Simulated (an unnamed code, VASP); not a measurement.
# One calculation of Cu, two programs

```
Cu
1.0
    -1.42740    1.42740    1.34108
     1.42740   -1.42740    1.34108
     2.85479    2.85479    0.00000
Cu
2
Direct
  0.97297 0.97297 0.00000
  0.52703 0.52703 0.50000
```

Change from the starting cell: mode 1 frozen in at +0.000 Å and mode 5 at -0.072 Å (largest displacements).

Alike in both runs: task single point; functional LDA; k mesh 20 × 20 × 12; occupations gaussian, width 0.15 eV; no spin polarisation.

|  | VASP | unnamed code |
| --- | --- | --- |
| version | VASP 6.6.1 | unnamed code |
| potentials or method | VASP PAW LDA potentials, release 64 (Cu), cutoff 520 eV | scalar-relativistic, plane waves, PAW |
| valence electrons in the cell | 22 | 38 |

|  | VASP | unnamed code | unnamed code less VASP |
| --- | --- | --- | --- |
| gap on the k mesh at the Fermi level (eV) | none | none | - |
| pressure (GPa) | 3.3 | 0.8 | -2.51 |
| traceless stress, the component that is largest in VASP (GPa) | 1.28 | 1.31 | +0.034 |
| rms of the force components (eV/Å) | 0.295 | 0.294 | -0.0008 |

LDA's correlation is that of Perdew and Zunger in VASP and of Perdew and Wang (1992) in the unnamed code. Atom by atom the forces differ by 0.001 eV/Å (rms over components). A gap of «none» marks a metal or a gap that the smearing closes. VASP's potentials hold 22 valence electrons a cell and the unnamed code's 38, so a difference there can come from the potentials and not from the codes.

How long it took:

- unnamed code: 19 s of wall time on 2 threads of an Arm Neoverse V1, started by `dft run input.yaml --threads 2 --pin off --max-ram 4096MiB --backend cpu --events-out ev --progress --plain --runs-dir out`.

Each run was timed once on a host shared with other jobs, which can slow it. A time includes anything else that the run computed. The unnamed code was a development build. These times show the scale of the cost.
